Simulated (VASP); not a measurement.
# Ge2CN4 (Pm) in VASP: settings compared

The runs below take Ge2CN4 through single point, with PBE, r2SCAN.

Program: VASP 6.6.1. These are calculated values, not measurements. Logs are shortened: lines on timing, memory, paths and dates and some standing lists are left out, and cuts for length are marked.

## (1) The cell of the first run

Symmetry: Pm, No. 6, monoclinic system. The conventional cell has a = 7.161 Å, b = 2.936 Å, c = 7.556 Å, α = 90.00°, β = 117.85°, γ = 90.00°. Within 2.4 Å of Ge (site symmetry m) lie 4 N at 1.78 to 1.86 Å. Ge (site symmetry m) has 4 N at 1.77 to 1.81 Å within 2.4 Å. Within 2.4 Å of Ge (site symmetry m) lie 4 N at 1.83 to 1.91 Å. Within 2.4 Å of Ge (site symmetry m) lie 5 N at 1.84 to 2.33 Å. Within 1.9 Å of C (site symmetry m) lie 4 N at 1.43 to 1.73 Å. Within 1.9 Å of C (site symmetry m) lie 4 N at 1.37 to 1.81 Å. Within 2.0 Å of N (site symmetry m) lie 1 C at 1.43 Å and 2 Ge at 1.78 to 1.94 Å. N (site symmetry m) has 1 C at 1.37 Å and 2 Ge at 1.81 to 1.91 Å within 2.0 Å.

## (2) Single point, PBE

INCAR reads:

```
SYSTEM = Ge2CN4
  PREC = Accurate
  ENCUT = 520
  EDIFF = 1E-7
  ISMEAR = -1
  SIGMA = 0.02
  LREAL = .FALSE.
  LASPH = .TRUE.
  NELM = 100
  ALGO = Normal
  ISIF = 2
  LWAVE = .FALSE.
  LCHARG = .FALSE.
  GGA = PE
  NBANDS = 65
```

KPOINTS reads:

```
regular mesh
0
G
  4 8 4
  0 0 0
```

POSCAR reads:

```
Ge2CN4
1.0
    7.1613702022      0.0000000000      0.0285580426
    0.0000000000      2.9362723169      0.0000000000
   -3.5563613075      0.0000000000      6.6667085094
Ge C N
4 2 8
Direct
    0.5907626555      0.5000000000      0.8422543329
    0.8319382217      0.0000000000      0.2301846037
    0.7627787881      0.0000000000      0.5825885498
    0.2639406192      0.5000000000      0.4156471875
    0.1948891223      0.5000000000      0.8017981583
    0.4063492837      0.0000000000      0.1736885483
    0.3109258007      0.5000000000      0.6902900428
    0.6198619085      0.0000000000      0.2969031662
    0.6293995917      0.5000000000      0.6150852785
    0.7307718014      0.0000000000      0.9664858353
    0.0508177161      0.0000000000      0.7559226641
    0.9794083319      0.5000000000      0.3422858723
    0.2763668585      0.0000000000      0.2688940013
    0.3517893005      0.5000000000      0.0179717592
```

Potentials or basis: VASP PAW PBE potentials, release 64 (Ge_d, C, N).

Started as:

```console
cat potpaw_PBE.64/Ge_d/POTCAR potpaw_PBE.64/C/POTCAR potpaw_PBE.64/N/POTCAR > POTCAR
mpirun -np 1 vasp_std > vasp.out
```

OUTCAR:

```text
SYSTEM = Ge2CN4
   PREC = Accurate
   ENCUT = 520
   EDIFF = 1E-7
   ISMEAR = -1
   LREAL = .FALSE.
   LASPH = .TRUE.
   NELM = 100
   ISIF = 2
   GGA = PE

 ion  position               nearest neighbor table
   1  0.591  0.500  0.842-  10 1.78  10 1.78   7 1.78   9 1.86
   2  0.832  0.000  0.230-  10 1.77  12 1.78  12 1.78   8 1.81
   3  0.763  0.000  0.583-   9 1.83   9 1.83  11 1.86   8 1.91
   4  0.264  0.500  0.416-  12 1.84  13 1.87  13 1.87   7 1.94   9 2.33
   5  0.195  0.500  0.802-   7 1.43  14 1.49  11 1.73  11 1.73
   6  0.406  0.000  0.174-   8 1.37  13 1.42  14 1.81  14 1.81
   7  0.311  0.500  0.690-   5 1.43   1 1.78   4 1.94
   8  0.620  0.000  0.297-   6 1.37   2 1.81   3 1.91
   9  0.629  0.500  0.615-   3 1.83   3 1.83   1 1.86   4 2.33
  10  0.731  0.000  0.966-   2 1.77   1 1.78   1 1.78
  11  0.051  0.000  0.756-   5 1.73   5 1.73   3 1.86
  12  0.979  0.500  0.342-   2 1.78   2 1.78   4 1.84
  13  0.276  0.000  0.269-   6 1.42   4 1.87   4 1.87
  14  0.352  0.500  0.018-   5 1.49   6 1.81   6 1.81

  LATTYP: Found a simple monoclinic cell.
 ALAT       =     7.1614271437
 B/A-ratio  =     0.4100121747
 C/A-ratio  =     1.0550930049
 COS(beta)  =    -0.4671467752

  Lattice vectors:

 A1 = (   7.1613702022,   0.0000000000,   0.0285580426)
 A2 = (   0.0000000000,   2.9362723169,   0.0000000000)
 A3 = (  -3.5563613075,   0.0000000000,   6.6667085094)

Analysis of symmetry for initial positions (statically):
=====================================================================
 Subroutine PRICEL returns:
 Original cell was already a primitive cell.

 Routine SETGRP: Setting up the symmetry group for a
 simple monoclinic supercell.

 Subroutine GETGRP returns: Found  2 space group operations
 (whereof  2 operations were pure point group operations)
 out of a pool of  4 trial point group operations.

The static configuration has the point symmetry C_1h.

Analysis of symmetry for dynamics (positions and initial velocities):
=====================================================================
 Subroutine PRICEL returns:
 Original cell was already a primitive cell.

 Routine SETGRP: Setting up the symmetry group for a
 simple monoclinic supercell.

 Subroutine GETGRP returns: Found  2 space group operations
 (whereof  2 operations were pure point group operations)
 out of a pool of  4 trial point group operations.

The dynamic configuration has the point symmetry C_1h.

 Subroutine INISYM returns: Found  2 space group operations
 (whereof  2 operations are pure point group operations),
 and found     1 'primitive' translations

----------------------------------------------------------------------------------------

                                     Primitive cell

  volume of cell :     140.4840

  direct lattice vectors                    reciprocal lattice vectors
     7.161370202  0.000000000  0.028558043     0.139341662  0.000000000  0.074331928
     0.000000000  2.936272317  0.000000000     0.000000000  0.340567867  0.000000000
    -3.556361308  0.000000000  6.666708509    -0.000596895  0.000000000  0.149680644

  length of vectors
     7.161427144  2.936272317  7.555971685     0.157928257  0.340567867  0.149681835

  position of ions in fractional coordinates (direct lattice)
     0.590762656  0.500000000  0.842254333
     0.831938222  0.000000000  0.230184604
     0.762778788  0.000000000  0.582588550
     0.263940619  0.500000000  0.415647187
     0.194889122  0.500000000  0.801798158
     0.406349284  0.000000000  0.173688548
     0.310925801  0.500000000  0.690290043
     0.619861908  0.000000000  0.296903166
     0.629399592  0.500000000  0.615085278
     0.730771801  0.000000000  0.966485835
     0.050817716  0.000000000  0.755922664
     0.979408332  0.500000000  0.342285872
     0.276366858  0.000000000  0.268894001
     0.351789301  0.500000000  0.017971759

  ion indices of the primitive-cell ions
   primitive index   ion index
                 1           1
                 2           2
                 3           3
                 4           4
                 5           5
                 6           6
                 7           7
                 8           8
                 9           9
                10          10
                11          11
                12          12
                13          13
                14          14

----------------------------------------------------------------------------------------

 KPOINTS: regular mesh

Automatic generation of k-mesh.
 Grid dimensions read from file:
 generate k-points for:    4    8    4

 Generating k-lattice:

  Cartesian coordinates                     Fractional coordinates (reciprocal lattice)
     0.034835415  0.000000000  0.018582982     0.250000000  0.000000000  0.000000000
     0.000000000  0.042570983  0.000000000     0.000000000  0.125000000  0.000000000
    -0.000149224  0.000000000  0.037420161     0.000000000  0.000000000  0.250000000

  Length of vectors
     0.039482064  0.042570983  0.037420459

  Shift w.r.t. Gamma in fractional coordinates (k-lattice)
     0.000000000  0.000000000  0.000000000

 Subroutine IBZKPT returns following result:
 ===========================================

 Found     50 irreducible k-points:

 Following reciprocal coordinates:
            Coordinates               Weight
  0.000000  0.000000  0.000000      1.000000
  0.250000  0.000000  0.000000      2.000000
  0.500000  0.000000  0.000000      1.000000
  0.000000  0.125000  0.000000      2.000000
  0.250000  0.125000  0.000000      4.000000
  0.500000  0.125000  0.000000      2.000000
[... 16 lines left out ...]
 -0.250000  0.125000  0.250000      4.000000
  0.000000  0.250000  0.250000      4.000000
 [... further k-points ...]
   k-points           NKPTS =     50   k-points in BZ     NKDIM =     50   number of bands    NBANDS=     65
   number of dos      NEDOS =    301   number of ions     NIONS =     14
   total plane-waves  NPLWV =  72576
   dimension x,y,z NGX =    54 NGY =   24 NGZ =   56
   dimension x,y,z NGXF=   108 NGYF=   48 NGZF=  112
   ions per type =               4   2   8
   NGX,Y,Z   is equivalent  to a cutoff of  12.54, 13.59, 12.32 a.u.
   NGXF,Y,Z  is equivalent  to a cutoff of  25.07, 27.18, 24.64 a.u.
 SYSTEM =  Ge2CN4
   PREC   = accura    normal or accurate (medium, high low for compatibility)
   ISTART =      0    job   : 0-new  1-cont  2-samecut
   ICHARG =      2    charge: 1-file 2-atom 10-const
   ISPIN  =      1    spin polarized calculation?
   LNONCOLLINEAR =      F non collinear calculations
   LSORBIT =      F    spin-orbit coupling
   LASPH  =      T    aspherical Exc in radial PAW
   ENCUT  =  520.0 eV  38.22 Ry    6.18 a.u.  13.32  5.46 14.05*2*pi/ulx,y,z
   NELM   =    100;   NELMIN=  2; NELMDL= -5     # of ELM steps
   EDIFF  = 0.1E-06   stopping-criterion for ELM
   LREAL  =      F    real-space projection
   EDIFFG = 0.1E-05   stopping-criterion for IOM
   NSW    =      0    number of steps for IOM
   IBRION =     -1    ionic relax: 0-MD 1-quasi-New 2-CG
   NFREE  =      0    steps in history (QN), initial steepest desc. (CG)
   ISIF   =      2    stress and relaxation
   ISYM   =      2    0-nonsym 1-usesym 2-fastsym
   POTIM  = 0.5000    time-step for ionic-motion
   TEBEG  =    0.0;   TEEND  =   0.0 temperature during run
   PSTRESS=    0.0 pullay stress
   NELECT =     104.0000    total number of electrons
   NUPDOWN=      -1.0000    fix difference up-down
   EMIN   =  10.00;   EMAX   =-10.00  energy-range for DOS
   EFERMI =   0.00;   METHOD = LEGACY
   ISMEAR =    -1;   SIGMA  =   0.02  broadening in eV -4-tet -1-fermi 0-gaus
   EFERMI_NEDOS =   21; number of points for ismear=-14 and -15
   IALGO  =     38    algorithm
   IMIX   =      4    mixing-type and parameters
     AMIX     =   0.40;   BMIX     =  1.00
     AMIX_MAG =   1.60;   BMIX_MAG =  1.00
  volume/ion in A,a.u.               =      10.03        67.72
  Fermi-wavevector in a.u.,A,eV,Ry     =   1.480961  2.798611 29.840924  2.193246
  Thomas-Fermi vector in A             =   2.594931
   LORBIT       =      0    0 simple, 1 ext, 2 COOP (PROOUT), +10 PAW based schemes
   GGA     = PE    functional components
   LHFCALC =     F    Hartree Fock is set to
   AEXX    =    0.0000 exact exchange contribution
   IVDW    =     0    specifies the selected vdW correction
   LEPSILON=     F    determine dielectric tensor
   LRPA    =     F    only Hartree local field effects (RPA)
 non-spin polarized calculation
  energy-cutoff  :      520.00
  volume of cell :      140.48
 maximum number of plane-waves:      3824
 NGX is ok and might be reduce to    54
   NGX = 27   NGY = 11   NGZ = 29

 number of electron     104.0000029 magnetization

 Free energy of the ion-electron system (eV)
  ---------------------------------------------------
  ext. energy  EPLUGINS =         0.00000000
  ---------------------------------------------------
  free energy    TOTEN  =       -96.06337800 eV

  energy without entropy =      -96.06337800  energy(sigma->0) =      -96.06337800

 E-fermi :   6.4134     XC(G=0): -11.4962

 val. band max:        6.0016109459   @ k =   0.0000   0.0000   0.0000
 cond. band min:       7.4988270069   @ k =   0.5000   0.0000   0.0000
 fundamental gap:      1.4972160611
 Fermi energy:         6.4133708993

 k-point     1 :       0.0000    0.0000    0.0000
  band No.  band energies     occupation
      1     -18.9259      2.00000
      2     -18.9046      2.00000
      3     -18.8067      2.00000
      4     -18.7522      2.00000
      5     -18.7425      2.00000
      6     -18.7422      2.00000
[... 1597 lines left out ...]
     63      13.4343      0.00000
     64      13.8815      0.00000

 [... further k-points ...]

 [bands above 64 left out]

------------------------ aborting loop because EDIFF is reached ----------------------------------------

  FORCE on cell =-STRESS in cart. coord.  units (eV):
  Direction    XX          YY          ZZ          XY          YZ          ZX
  --------------------------------------------------------------------------------------
  -------------------------------------------------------------------------------------
  Total        5.3268774      5.1156072      5.5407545      0.0000000      0.0000000      0.2418822
  in kB       60.7514256     58.3419526     63.1906288      0.0000000      0.0000000      2.7585938
  external PRESSURE =      60.7613357 kB  Pullay stress =       0.0000000 kB

 VOLUME and BASIS-vectors are now :
 -----------------------------------------------------------------------------
  energy-cutoff  :      520.00
  volume of cell :      140.48
      direct lattice vectors                 reciprocal lattice vectors
     7.161370202  0.000000000  0.028558043     0.139341662  0.000000000  0.074331928
     0.000000000  2.936272317  0.000000000     0.000000000  0.340567867  0.000000000
    -3.556361308  0.000000000  6.666708509    -0.000596895  0.000000000  0.149680644

 POSITION                                       TOTAL-FORCE (eV/Angst)
 -----------------------------------------------------------------------------------
      1.23531      1.46814      5.63194        -0.098490      0.000000      0.112630
      5.13920      0.00000      1.55833         0.017859      0.000000     -0.009964
      3.39065      0.00000      3.90573         0.224710      0.000000      0.045615
      0.41198      1.46814      2.77854         0.132880      0.000000      0.117495
     -1.45581      1.46814      5.35092        -0.156590      0.000000     -0.029689
      2.29232      0.00000      1.16954        -0.027021      0.000000     -0.162339
     -0.22827      1.46814      4.61084        -0.272288      0.000000     -0.034705
      3.38317      0.00000      1.99707        -0.171977      0.000000     -0.074805
      2.31990      1.46814      4.11857        -0.134373      0.000000     -0.109653
      1.79615      0.00000      6.46415         0.305639      0.000000     -0.032972
     -2.32441      0.00000      5.04097         0.171718      0.000000      0.211286
      5.79661      1.46814      2.30989        -0.039121      0.000000      0.210762
      1.02288      0.00000      1.80053         0.062358      0.000000     -0.260898
      2.45538      1.46814      0.12986        -0.015305      0.000000      0.017238
 -----------------------------------------------------------------------------------
    total drift:                               -0.000691      0.000000      0.000246

  FREE ENERGIE OF THE ION-ELECTRON SYSTEM (eV)
  ---------------------------------------------------
  free  energy   TOTEN  =       -96.0633780007 eV

  energy  without entropy=      -96.0633780007  energy(sigma->0) =      -96.06337800
```

It took 8 min on 1 thread of Intel Xeon Platinum 8375C at 2.90GHz (Ice Lake), shared host; peak memory 0.47 GiB.

Results:

| Property | Result |
| --- | --- |
| Free energy | -96.0634 eV |
| Pressure | 6.1 GPa |
| Largest force | 0.307 eV/Å |
| Band gap on the k mesh | 1.50 eV (least direct gap 1.55 eV) |

Forces in eV/Å, atoms in the order of the input:
```
Ge  -0.098  0.000  0.113
Ge   0.018  0.000 -0.010
Ge   0.225  0.000  0.046
Ge   0.133  0.000  0.117
C   -0.157  0.000 -0.030
C   -0.027  0.000 -0.162
N   -0.272  0.000 -0.035
N   -0.172  0.000 -0.075
N   -0.134  0.000 -0.110
N    0.306  0.000 -0.033
N    0.172  0.000  0.211
N   -0.039  0.000  0.211
N    0.062  0.000 -0.261
N   -0.015  0.000  0.017
```

Levels at points of the mesh, in eV from the valence-band top:
```
           k point  band 49  band 50  band 51  band 52  band 53  band 54  band 55  band 56
(0.00, 0.00, 0.00)    -0.70    -0.31    -0.31     0.00     1.55     1.82     3.38     4.20
(0.50, 0.00, 0.00)    -0.80    -0.46    -0.18    -0.06     1.50     2.61     3.52     4.03
(0.00, 0.50, 0.00)    -1.46    -1.32    -1.08    -0.60     2.57     3.66     4.30     4.40
(0.50, 0.50, 0.00)    -1.34    -1.23    -0.78    -0.39     2.71     3.73     4.00     4.51
(0.00, 0.00, 0.50)    -0.94    -0.33    -0.21    -0.07     1.70     2.73     3.60     4.10
(0.50, 0.00, 0.50)    -1.11    -0.37    -0.18    -0.06     1.89     2.09     3.74     4.21
(0.00, 0.50, 0.50)    -1.62    -1.29    -0.66    -0.48     2.62     2.68     4.37     5.08
(0.50, 0.50, 0.50)    -1.74    -1.34    -0.70    -0.52     3.04     4.03     4.17     4.58
```

Caveat: the cell stands under pressure. A k mesh can miss the band edges.

## (3) Single point, r2SCAN

POSCAR is that of step 2.

INCAR.step1 reads:

```
SYSTEM = Ge2CN4
PREC = Accurate
ENCUT = 520
ISMEAR = -1
SIGMA = 0.02
LREAL = .FALSE.
LASPH = .TRUE.
NELM = 100
NBANDS = 65
GGA = PE
ALGO = Normal
EDIFF = 1E-4
LWAVE = .TRUE.
LCHARG = .FALSE.
```

INCAR.step2 reads:

```
SYSTEM = Ge2CN4
PREC = Accurate
ENCUT = 520
EDIFF = 1E-7
ISMEAR = -1
SIGMA = 0.02
LREAL = .FALSE.
LASPH = .TRUE.
NELM = 100
ALGO = Normal
ISIF = 2
LWAVE = .FALSE.
LCHARG = .FALSE.
METAGGA = R2SCAN
LMIXTAU = .TRUE.
NBANDS = 65
ISTART = 1
```

KPOINTS reads:

```
Automatic mesh
0
G
  4 8 4
  0 0 0
```

Potentials or basis: VASP PAW PBE potentials, release 64 (Ge_d, C, N).

Started as:

```console
cat potpaw_PBE.64/Ge_d/POTCAR potpaw_PBE.64/C/POTCAR potpaw_PBE.64/N/POTCAR > POTCAR
cp INCAR.step1 INCAR
mpirun -np 1 vasp_std > vasp.out
cp INCAR.step2 INCAR
mpirun -np 1 vasp_std > vasp.out
```

Wall time 57 min (1 thread of Oxide Virtual Turin-like, shared host); peak memory 0.47 GiB.

Results (log left out):

```yaml
Free_energy: -142.7567 eV
Pressure: 0.7 GPa
Largest_force: 0.104 eV/Å
Band_gap_on_the_k_mesh: 1.74 eV (least direct gap 1.79 eV)
```

Forces on the atoms (eV/Å):
```
Ge  -0.010  0.000  0.012
Ge   0.015  0.000  0.019
Ge   0.028  0.000 -0.018
Ge   0.032  0.000  0.042
C   -0.084  0.000 -0.014
C   -0.014  0.000 -0.103
N    0.009  0.000 -0.050
N    0.043  0.000  0.034
N   -0.042  0.000 -0.025
N    0.035  0.000 -0.003
N    0.028  0.000  0.023
N   -0.009  0.000  0.032
N   -0.045  0.000 -0.007
N    0.015  0.000  0.058
```

Stress tensor (GPa, compression positive):
```
0.78 0.00 0.04
0.00 0.59 0.00
0.04 0.00 0.74
```

Levels at points of the mesh, in eV from the valence-band top:
```csv
k point,band 50,band 51,band 52,band 53,band 54,band 55
"(0.00, 0.00, 0.00)",-0.37,-0.31,0.00,1.79,2.07,3.78
"(0.50, 0.00, 0.00)",-0.50,-0.19,-0.06,1.74,2.89,3.93
"(0.00, 0.50, 0.00)",-1.42,-1.12,-0.69,2.94,4.08,4.75
"(0.50, 0.50, 0.00)",-1.33,-0.83,-0.47,3.06,4.13,4.42
"(0.00, 0.00, 0.50)",-0.40,-0.24,-0.06,1.95,3.03,4.03
"(0.50, 0.00, 0.50)",-0.43,-0.20,-0.05,2.15,2.36,4.16
"(0.00, 0.50, 0.50)",-1.39,-0.72,-0.57,3.02,3.06,4.79
"(0.50, 0.50, 0.50)",-1.44,-0.76,-0.61,3.41,4.49,4.59
```

Caveat: the PAW data sets were made with another functional, which shifts forces and pressure a little.
